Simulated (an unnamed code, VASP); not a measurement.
One calculation of SrB3Pd2, two programs

Contents of INCAR:

```
SYSTEM = SrB3Pd2
ALGO = Fast
EDIFF = 1E-7
EDIFFG = -0.01
ENCUT = 600
GGA = PE
IBRION = 2
ISIF = 3
ISMEAR = 0
LASPH = .TRUE.
LCHARG = .FALSE.
LREAL = .FALSE.
LWAVE = .FALSE.
NELM = 100
NSW = 100
PREC = Accurate
SIGMA = 0.1
```

The input KPOINTS:

```
k-points
0
G
  6 6 10
  0 0 0
```

Contents of POSCAR:

```
SrB3Pd2
1.0
    2.8907201095     -4.2399941103      0.0000000000
    2.8907201095      4.2399941103      0.0000000000
    0.0000000000      0.0000000000      3.0776463892
Sr B Pd
1 3 2
Direct
    0.5000000000      0.5000000000      0.0000000000
    0.1063162388      0.8936837612      0.0000000000
    0.8936837612      0.1063162388      0.0000000000
    0.0000000000      0.0000000000      0.5000000000
    0.0000000000      0.5000000000      0.5000000000
    0.5000000000      0.0000000000      0.5000000000
```

Input for the unnamed code:

```yaml
crystal:
  lattice:
    - [2.8907201095, -4.2399941103, 0.0]
    - [2.8907201095, 4.2399941103, 0.0]
    - [0.0, 0.0, 3.0776463892]
  atoms:
    - { symbol: Sr, position: [0.5, 0.5, 0.0] }
    - { symbol: B, position: [0.1063162388, 0.8936837612, 0.0] }
    - { symbol: B, position: [0.8936837612, 0.1063162388, 0.0] }
    - { symbol: B, position: [0.0, 0.0, 0.5] }
    - { symbol: Pd, position: [0.0, 0.5, 0.5] }
    - { symbol: Pd, position: [0.5, 0.0, 0.5] }
basis:
  ecutwfc: 420
kpoints:
  mp_grid: { grid: [6, 6, 10] }
hamiltonian:
  xc: pbe
scf:
  occupations: { method: gaussian, width: 0.1 }
output:
  forces: true
  stress: true
  eigenvalues: true
relax:
  adjacent_minimum: "off"
  f_tol: 0.01
  max_steps: 80
  cell: { stress_tol: 0.05 }
```

Change from the starting cell: species swapped into the LaNi3Rh2 type (Cmmm, No. 65).

Alike in both runs: task relaxation of cell and atoms; functional PBE; k mesh 6 × 6 × 10; occupations gaussian, width 0.1 eV; no spin polarisation.

```csv
,VASP,unnamed code
version,VASP 6.6.1,unnamed code
potentials or method,"VASP PAW PBE potentials, release 64 (Sr_sv, B, Pd)","scalar-relativistic, plane waves, PAW"
plane-wave cutoff (eV),600,420
valence electrons in the cell,39,55
```

VASP gave:

| Item | Value |
| --- | --- |
| gap on the k mesh at the Fermi level, each at its own relaxed structure (eV) | none |
| relaxed volume (Å³/atom) | 12.63 |
| relaxed length of the cell vector where the two differ most in proportion (Å) | 5.134 |

**Question.** Estimate the unnamed code's values.

**Answer.** gap on the k mesh at the Fermi level, each at its own relaxed structure (eV): none; relaxed volume (Å³/atom): 12.61; relaxed length of the cell vector where the two differ most in proportion (Å): 5.129.

A gap of «none» marks a metal or a gap that the smearing closes. VASP's potentials hold 39 valence electrons a cell and the unnamed code's 55, so a difference there can come from the potentials and not from the codes.

Time and hardware:

- unnamed code: 57 s of wall time on 1 thread of an Arm Neoverse V2, started by `dft run input.yaml --threads 1 --pin off --max-ram 2560MiB --backend cpu --events-out ev --progress --plain --runs-dir out`.

Each run was timed once on a shared host, so it is rough. The unnamed code's time covers its whole relaxation, of 6 steps. The unnamed code was a development build.
